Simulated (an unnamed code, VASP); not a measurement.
## HfN in VASP and in the unnamed code

```xyz
2
Lattice="0.0000 2.2559 2.2559 2.2559 0.0000 2.2559 2.2559 2.2559 0.0000" Properties=species:S:1:pos:R:3 pbc="T T T"
Hf    0.0000    0.0000    0.0000
N     2.2559    2.2559    2.2559
```

Alike in both runs: task single point; functional LDA; k mesh 8 × 8 × 8; occupations gaussian, width 0.1 eV; no spin polarisation.

|  | VASP | unnamed code |
| --- | --- | --- |
| version | VASP 6.6.1 | unnamed code |
| potentials or method | VASP PAW LDA potentials, release 64 (Hf_pv, N), cutoff 520 eV | scalar-relativistic, plane waves, PAW |
| valence electrons in the cell | 15 | 31 |

```tsv
	VASP	unnamed code	unnamed code less VASP
gap on the k mesh at the Fermi level (eV)	none	none	-
pressure (GPa)	-9.3	-8.0	+1.30
```

LDA's correlation is that of Perdew and Zunger in VASP and of Perdew and Wang (1992) in the unnamed code. A gap of «none» marks a metal or a gap that the smearing closes. VASP's potentials hold 15 valence electrons a cell and the unnamed code's 31, so a difference there can come from the potentials and not from the codes.

Spin-orbit coupling is off throughout.

Cost of the runs:

|  | VASP | unnamed code |
| --- | --- | --- |
| wall time | not given | 0.51 s |
| run on | 1 core | 4 threads |
| processor | Intel Xeon Platinum 8259CL (Skylake/Cascade Lake) | AMD EPYC 7R43 (Zen 3) |
| launch command | `mpirun -np 1 vasp_std > vasp.out` | `dft run input.yaml --threads 4 --pin off --max-ram 10240MiB --backend cpu --events-out ev --progress --plain --runs-dir out` |

Each run was timed once on a host shared with other jobs, which can slow it. A time includes anything else that the run computed. The unnamed code was a development build. These times show the scale of the cost.
